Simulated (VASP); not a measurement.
# Os: single point with revPBE

Crystal: Os.

```
CELL_PARAMETERS angstrom
2.72535 0.00000 0.00000
-1.36268 2.36023 0.00000
0.00000 0.00000 4.29402
ATOMIC_POSITIONS crystal
Os 0.33333 0.66667 0.25000
Os 0.66667 0.33333 0.75000
```

```json
{
  "Program": "VASP 6.6.1",
  "Task": "single point",
  "Functional": "revPBE",
  "Potentials or basis": "VASP PAW PBE potentials, release 64 (Os)",
  "Cutoff": "520 eV",
  "k mesh": "21 × 21 × 12",
  "Occupations": "fermi-dirac, width 0.1 eV",
  "Spin": "no spin polarisation",
  "Dipole correction": "no",
  "Further INCAR settings": "ALGO = Normal; EDIFF = 1e-06; NBANDS = 15"
}
```

```
Pressure               : 17.4 GPa
Band gap on the k mesh : zero (bands 8 and 9 overlap by 3.97 eV)
```

Stress tensor (GPa, compression positive):
```
16.73  0.00  0.00
 0.00 16.73  0.00
 0.00  0.00 18.81
```

Levels at points of the mesh, in eV from the Fermi level:
| k point | band 4 | band 5 | band 6 | band 7 | band 8 | band 9 | band 10 | band 11 | band 12 | band 13 |
| --- | --- | --- | --- | --- | --- | --- | --- | --- | --- | --- |
| (0.00, 0.00, 0.00) | -3.14 | -2.84 | -2.28 | -2.28 | -1.64 | -1.64 | 0.03 | 1.69 | 1.69 | 9.25 |
| (0.00, 0.00, 0.50) | -3.64 | -3.35 | -3.35 | -3.35 | -3.35 | 0.89 | 0.89 | 0.89 | 0.89 | 13.69 |

It took 43 s on 1 thread of Intel(R) Xeon(R) 6975P-C (Granite Rapids) (shared host), peak memory 0.23 GiB.

Caveat: the cell stands under pressure; the PAW data sets were made with another functional, which shifts forces and pressure a little; spin-orbit coupling is left out, which moves the levels of the heavy elements.
